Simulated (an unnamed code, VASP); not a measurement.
**One calculation of BeSb, two programs**

```
Be Sb
1.0
     0.00000    2.69214    2.69214
     2.69214    0.00000    2.69214
     2.69214    2.69214    0.00000
Be Sb
1 1
Direct
  0.00000 0.00000 0.00000
  0.50000 0.50000 0.50000
```

Alike in both runs: task single point; functional PBE; k mesh 11 × 11 × 11; occupations fermi-dirac, width 0.1017 eV; no spin polarisation.

```csv
,VASP,unnamed code
version,VASP 6.6.1,unnamed code
potentials or method,"VASP PAW PBE potentials, release 64 (Be, Sb), cutoff 600 eV",PAW plane waves
valence electrons in the cell,7,17
```

VASP gave:

- pressure (GPa): -4.5

Question: What did the unnamed code give for the same quantities?

Answer: Pressure (GPa): -4.6.

VASP's potentials hold 7 valence electrons a cell and the unnamed code's 17, so a difference there can come from the potentials and not from the codes.

Spin-orbit coupling is off throughout.
